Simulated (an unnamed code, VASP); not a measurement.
Pb in VASP and in the unnamed code

Contents of INCAR:

```
SYSTEM = Pb
PREC = Accurate
ENCUT = 520
EDIFF = 1E-7
ISMEAR = 0
SIGMA = 0.15
LREAL = .FALSE.
LASPH = .TRUE.
NELM = 80
ALGO = Fast
ISIF = 2
LWAVE = .FALSE.
LCHARG = .FALSE.
GGA = CA
NBANDS = 13
```

The input KPOINTS:

```
Automatic mesh
0
G
  18 18 18
  0 0 0
```

Contents of POSCAR:

```
Pb
1.0
   -1.9301680775      1.9301680775      1.8806765884
    1.9301680775     -1.9301680775      1.8806765884
    1.9301680775      1.9301680775     -1.8806765884
Pb
1
Direct
    0.0000000000      0.0000000000      0.0000000000
```

Input for the unnamed code:

```yaml
crystal:
  lattice:
    - [-1.9301680775, 1.9301680775, 1.8806765884]
    - [1.9301680775, -1.9301680775, 1.8806765884]
    - [1.9301680775, 1.9301680775, -1.8806765884]
  atoms:
    - { symbol: Pb, position: [0.0, 0.0, 0.0] }
basis:
  ecutwfc: 420
kpoints:
  mp_grid: { grid: [18, 18, 18] }
hamiltonian:
  xc: lda
scf:
  occupations: { method: gaussian, width: 0.15 }
output:
  forces: true
  stress: true
  eigenvalues: true
```

Change from the starting cell: strain -0.025 along x and y, -0.050 along z, atoms carried along.

Alike in both runs: task single point; functional LDA; k mesh 18 × 18 × 18; occupations gaussian, width 0.15 eV; no spin polarisation.

```csv
,VASP,unnamed code
version,VASP 6.6.1,unnamed code
potentials or method,"VASP PAW LDA potentials, release 64 (Pb_d)","scalar-relativistic, plane waves, PAW"
plane-wave cutoff (eV),520,420
valence electrons in the cell,14,14
```

|  | VASP | unnamed code | unnamed code less VASP |
| --- | --- | --- | --- |
| gap on the k mesh at the Fermi level (eV) | none | none | - |
| pressure (GPa) | 1.8 | 1.7 | -0.11 |
| traceless stress, the component that is largest in VASP (GPa) | -0.38 | -0.39 | -0.008 |

LDA's correlation is that of Perdew and Zunger in VASP and of Perdew and Wang (1992) in the unnamed code. A gap of «none» marks a metal or a gap that the smearing closes.

Spin-orbit coupling is off throughout.
